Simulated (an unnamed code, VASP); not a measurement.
## Two plane-wave programs on SrNb

The input INCAR:

```
SYSTEM = SrNb
ALGO = Normal
EDIFF = 1E-7
EDIFFG = -0.08
ENCUT = 500
GGA = PE
GGA_COMPAT = .FALSE.
IBRION = 2
ISIF = 3
ISMEAR = 0
LASPH = .TRUE.
LCHARG = .FALSE.
LREAL = .FALSE.
LWAVE = .FALSE.
NELM = 120
NELMIN = 4
NSW = 36
PREC = Accurate
SIGMA = 0.2
```

The input KPOINTS:

```
k-points
0
G
  6 6 6
  0 0 0
```

File POSCAR:

```
SrNb
1.0
    0.0000000000      2.6778269300      2.6778269300
    2.6778269300      0.0000000000      2.6778269300
    2.6778269300      2.6778269300      0.0000000000
Sr Nb
1 1
Direct
    0.0000000000      0.0000000000      0.0000000000
    0.5000000000      0.5000000000      0.5000000000
```

Input for the unnamed code:

```yaml
crystal:
  lattice:
    - [0.0, 2.67782693, 2.67782693]
    - [2.67782693, 0.0, 2.67782693]
    - [2.67782693, 2.67782693, 0.0]
  atoms:
    - { symbol: Sr, position: [0.0, 0.0, 0.0] }
    - { symbol: Nb, position: [0.5, 0.5, 0.5] }
basis:
  ecutwfc: 420
kpoints:
  mp_grid: { grid: [6, 6, 6] }
hamiltonian:
  xc: pbe
scf:
  occupations: { method: gaussian, width: 0.2 }
  lower_state_search: "off"
output:
  forces: true
  stress: true
  eigenvalues: true
relax:
  adjacent_minimum: "off"
  f_tol: 0.08
  max_steps: 16
  cell: { stress_tol: 0.8 }
```

Change from the starting cell: species swapped into the HoN type (Fm-3m, No. 225).

Alike in both runs: task relaxation of cell and atoms; functional PBE; k mesh 6 × 6 × 6; occupations gaussian, width 0.2 eV; no spin polarisation.

|  | VASP | unnamed code |
| --- | --- | --- |
| version | VASP 6.6.1 | unnamed code |
| potentials or method | VASP PAW PBE potentials, release 64 (Sr_sv, Nb_sv), cutoff 500 eV | scalar-relativistic, plane waves, PAW |
| valence electrons in the cell | 23 | 23 |

The unnamed code gave:

* gap on the k mesh at the Fermi level, each at its own relaxed structure (eV): none
* relaxed volume (Å³/atom): 31.03
* relaxed cell length with the largest relative difference (Å): 4.444

Question: What did VASP give for the same quantities?

Answer: gap on the k mesh at the Fermi level, each at its own relaxed structure (eV): none; relaxed volume (Å³/atom): 31.37; relaxed cell length with the largest relative difference (Å): 4.460.

A gap of «none» marks a metal or a gap that the smearing closes.

Noted on VASP's run: the volume moved by over 15 %.

Time and hardware:

- unnamed code: 9.2 s of wall time on 1 thread of an Arm Neoverse N1, started by `dft run input.yaml --threads 1 --pin off --max-ram 2560MiB --backend cpu --events-out ev --progress --plain --runs-dir out`.

Each time is that of a single run on a host shared with other jobs, which can slow it. The unnamed code's time covers its whole relaxation, of 6 steps. The unnamed code was a development build. These times show the scale of the cost.
